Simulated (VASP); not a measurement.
A run of VASP 6.6.1 is set up as follows.

The input INCAR:

```
SYSTEM = TiC
ALGO = Normal
EDIFF = 1E-8
ENCUT = 600
GGA = PE
IBRION = 6
ISIF = 3
ISMEAR = 1
LASPH = .TRUE.
LCHARG = .TRUE.
LREAL = .FALSE.
LWAVE = .FALSE.
NELM = 80
NFREE = 2
NSW = 1
POTIM = 0.015
PREC = Accurate
SIGMA = 0.1
```

File KPOINTS:

```
k-points
0
G
  20 20 20
  0 0 0
```

Contents of POSCAR:

```
TiC
1.0
    0.0000000000      2.1593000000      2.1593000000
    2.1593000000      0.0000000000      2.1593000000
    2.1593000000      2.1593000000      0.0000000000
Ti C
1 1
Direct
    0.0000000000      0.0000000000      0.0000000000
    0.5000000000      0.5000000000      0.5000000000
```

Potentials or basis: VASP PAW PBE potentials, release 64 (Ti_sv, C).

Launch:

```console
$ cat potpaw_PBE.64/Ti_sv/POTCAR potpaw_PBE.64/C/POTCAR > POTCAR
$ mpirun -np 1 vasp_std > vasp.out
```

Question: Estimate the elastic constants C11, C12, C44.

Answer: 536, 121, 172 GPa.

Question: What does it give for the Voigt bulk modulus?

Answer: 260 GPa.

Question: Predict the highest phonon frequency at Γ.

Answer: 528 cm⁻¹.

Phonon frequencies in cm⁻¹ (negative: imaginary):
| q point | frequencies |
| --- | --- |
| (0.000, 0.000, 0.000) | 0 0 0 528 528 528 |

On the elastic constants: the cell is under a pressure of 2.7 GPa, the mean of the first three numbers on the first "in kB" line of OUTCAR. VASP's IBRION = 6 tables leave the pressure out of the nine constants of the upper-left block (C11, C12, …, C33). This is a convention, and it matters only for a stressed cell: the moduli and the test of stability need the slopes of stress against strain, which include it. So 2.7 GPa was added to those nine, and the others, such as C44, are unchanged. That makes C11 536 GPa in place of 534, and the Voigt bulk modulus 260 GPa in place of 257.

Caveat: the cell is under stress, which shifts elastic constants.

Time and hardware: the PBE elastic-constant run behind this (2 atoms in its input) took 17 min (wall time) on one MPI rank of Intel Xeon 6975P-C (Granite Rapids). The host was shared with other jobs, which can slow a run.
